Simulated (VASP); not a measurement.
The system is WSe2, a slab with vacuum.

```
W Se
1.0
     3.29814    0.00000    0.00000
    -1.64907    2.85628    0.00000
     0.00000    0.00000   44.81555
W Se
2 4
Cartesian
  0.0000 1.9042 10.4148
  0.0000 0.0000 17.5852
  1.6491 0.9521 12.0808
  1.6491 0.9521 8.7498
  1.6491 0.9521 19.2502
  1.6491 0.9521 15.9192
```

Base run:

* Program: VASP 6.6.1
* Functional: PBE
* Potentials or basis: VASP PAW PBE potentials, release 64 (W_sv, Se)
* Cutoff: 400 eV
* k mesh: 12 × 12 × 1
* Occupations: gaussian, width 0.01 eV
* Spin: no spin polarisation

Its results: band gap on the k mesh 1.59 eV; largest force 0.424 eV/Å.

Problem. The run is repeated on the same cell with these changes: functional from PBE to r2SCAN; cutoff from 400 eV to 440 eV; further incar settings from ALGO = Normal; EDIFF = 1e-06; NBANDS = 35; NELMDL = -8 to ALGO = Normal; EDIFF = 1e-06; NBANDS = 35. What comes out?

Solution. Band gap on the k mesh 1.71 eV; largest force 0.077 eV/Å.

Caveats: spin-orbit coupling is left out, which moves the levels of the heavy elements; the PAW data sets were made with another functional, which shifts forces and pressure a little (at least some runs).

A k mesh can miss the band edges.

Wall times with 6 atoms in the input: PBE single point, 14 min; r2SCAN single point, 47 min. They ran on one MPI rank of virtual AMD Turin. Launch command: `mpirun -np 1 vasp_std > vasp.out`. Each time covers all that its run computed. The hosts were shared with other jobs.
